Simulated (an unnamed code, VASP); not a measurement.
# Ta in VASP and in the unnamed code

File INCAR:

```
PREC = Accurate
ENCUT = 520
EDIFF = 1E-7
ISMEAR = 0
SIGMA = 1.0
LREAL = False
LASPH = True
NELM = 60
ALGO = Normal
ISIF = 2
LWAVE = False
LCHARG = True
GGA = CA
LELF = True
LVHAR = True
NBANDS = 12
```

KPOINTS

```
regular mesh
0
Gamma
  14 14 14
```

File POSCAR:

```
Ta
1.0
   -1.6276710318      1.6276710318      1.6276710318
    1.6276710318     -1.6276710318      1.6276710318
    1.6276710318      1.6276710318     -1.6276710318
Ta
1
Direct
    0.0000000000      0.0000000000      0.0000000000
```

Input for the unnamed code:

```yaml
crystal:
  lattice:
    - [-1.6276710318, 1.6276710318, 1.6276710318]
    - [1.6276710318, -1.6276710318, 1.6276710318]
    - [1.6276710318, 1.6276710318, -1.6276710318]
  atoms:
    - { symbol: Ta, position: [0.0, 0.0, 0.0] }
hamiltonian:
  xc: lda
  pseudopotentials:
    kind: paw
    paw:
      Ta: "pseudopotentials/Ta.paw"
basis:
  ecutwfc: 420
  fft_grid_basis: typed
kpoints:
  mp_grid: { grid: [14, 14, 14], shift: [0, 0, 0] }
magnetization:
  spin_polarized: false
scf:
  occupations: { method: gaussian, width: 1.0 }
  lower_state_search: "off"
output:
  stress: true
```

Alike in both runs: task single point; functional LDA; k mesh 14 × 14 × 14; occupations gaussian, width 1 eV; no spin polarisation.

|  | VASP | unnamed code |
| --- | --- | --- |
| version | VASP 6.6.1 | unnamed code |
| potentials or method | VASP PAW LDA potentials, release 64 (Ta_pv), cutoff 520 eV | plane waves (420 eV) with PAW, scalar-relativistic |
| valence electrons in the cell | 11 | 13 |

|  | VASP | unnamed code | unnamed code less VASP |
| --- | --- | --- | --- |
| pressure (GPa) | 3.1 | 2.3 | -0.87 |

LDA's correlation is that of Perdew and Zunger in VASP and of Perdew and Wang (1992) in the unnamed code. VASP's potentials hold 11 valence electrons a cell and the unnamed code's 13, so a difference there can come from the potentials and not from the codes.

Spin-orbit coupling is off throughout.

Run times:

|  | VASP | unnamed code |
| --- | --- | --- |
| wall time | not given | 0.73 s |
| run on | 1 core | 2 threads |
| processor | Intel Xeon 6975P-C | Arm Neoverse V1 |
| launch command | `mpirun -np 1 vasp_std > vasp.out` | `dft run input.yaml --threads 2 --pin off --max-ram 5120MiB --backend cpu --events-out ev --progress --plain --runs-dir out` |

Each run was timed once on a shared host, so it is rough. A time includes anything else that the run computed. The unnamed code was a development build. These times show the scale of the cost.
